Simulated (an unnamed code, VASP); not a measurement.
# Two plane-wave programs on PtS2

File POSCAR:

```
PtS2
1.0
    3.6929709228      0.0000000000      0.0000000000
   -1.8464854614      3.1982066345      0.0000000000
    0.0000000000      0.0000000000      5.3250581313
Pt S
1 2
Direct
    0.0000000000      0.0000000000      0.0000000000
    0.3333333333      0.6666666667      0.2182882925
    0.6666666667      0.3333333333      0.7817117075
```

The input INCAR.step1:

```
PREC     = Accurate       # precision mode
ENCUT    = 520            # plane-wave cutoff, eV
EDIFF    = 1E-5           # SCF threshold, eV
ISMEAR   = 0              # smearing method
SIGMA    = 0.01           # smearing width, eV
LREAL    = False          # projectors in reciprocal space
LASPH    = True           # aspherical terms in the spheres
NELM     = 100            # most SCF steps
ALGO     = Normal         # electronic algorithm
ISIF     = 2              # what is computed and relaxed
LWAVE    = True           # write WAVECAR
NBANDS   = 18             # bands
GGA      = PE             # functional
KPAR     = 4
```

Contents of INCAR.step2:

```
PREC     = Accurate       # precision mode
ENCUT    = 520            # plane-wave cutoff, eV
EDIFF    = 1E-7           # SCF threshold, eV
ISMEAR   = 0              # smearing method
SIGMA    = 0.01           # smearing width, eV
LREAL    = False          # projectors in reciprocal space
LASPH    = True           # aspherical terms in the spheres
NELM     = 100            # most SCF steps
ALGO     = Normal         # electronic algorithm
ISIF     = 2              # what is computed and relaxed
LWAVE    = False          # write WAVECAR
LCHARG   = True           # write CHGCAR
GGA      = PE             # functional
LHFCALC  = True           # exact exchange
HFSCREEN = 0.2079         # screening, 1/A
PRECFOCK = Normal       
LVHAR    = True         
NBANDS   = 18             # bands
ISTART   = 1            
KPAR     = 4
```

KPOINTS

```
Automatic mesh
0
Gamma
  6 6 4
```

Input for the unnamed code:

```yaml
crystal:
  lattice:
    - [3.6929709228, 0.0, 0.0]
    - [-1.8464854614, 3.1982066345, 0.0]
    - [0.0, 0.0, 5.3250581313]
  atoms:
    - { symbol: Pt, position: [0.0, 0.0, 0.0] }
    - { symbol: S, position: [0.3333333333, 0.6666666667, 0.2182882925] }
    - { symbol: S, position: [0.6666666667, 0.3333333333, 0.7817117075] }
kpoints:
  mp_grid: { grid: [6, 6, 4] }
  band_path:
    path:
      - [0.0, 0.0, 0.0]
      - [0.5, 0.0, 0.0]
      - [0.3333333333, 0.3333333333, 0.0]
      - [0.0, 0.0, 0.5]
      - [0.5, 0.0, 0.5]
      - [0.3333333333, 0.3333333333, 0.5]
      - [0.0, 0.1666666667, 0.1666666667]
      - [0.0, 0.25, 0.3333333333]
    npoints: 1
hamiltonian:
  xc: hse06
scf:
  occupations: { method: fixed }
  n_extra_bands: 4
output:
  forces: true
  stress: true
  eigenvalues: true
```

Change from the starting cell: hydrostatic strain +4.0%.

Alike in both runs: task single point; functional HSE06; k mesh 6 × 6 × 4; no spin polarisation.

|  | VASP | unnamed code |
| --- | --- | --- |
| version | VASP 6.6.1 | unnamed code |
| potentials or method | VASP PAW PBE potentials, release 64 (Pt, S) | plane waves, PAW |
| plane-wave cutoff (eV) | 520 | 420 |
| occupations | gaussian, width 0.01 eV | fixed |
| valence electrons in the cell | 22 | 30 |

The unnamed code gave:

* gap on the k mesh at the Fermi level (eV): 1.55
* pressure (GPa): -7.7
* traceless stress, the component that is largest in VASP (GPa): 6.15
* rms of the force components (eV/Å): 0.171

**Question.** Estimate VASP's values.

**Answer.** gap on the k mesh at the Fermi level (eV): 1.54; pressure (GPa): -8.0; traceless stress, the component that is largest in VASP (GPa): 6.25; rms of the force components (eV/Å): 0.183.

Atom by atom the forces differ by 0.012 eV/Å (rms over components). VASP's potentials hold 22 valence electrons a cell and the unnamed code's 30, so a difference there can come from the potentials and not from the codes. The unnamed code's warnings: stress exchange threshold loose, stress scf threshold loose.

Neither program's run includes spin-orbit coupling.
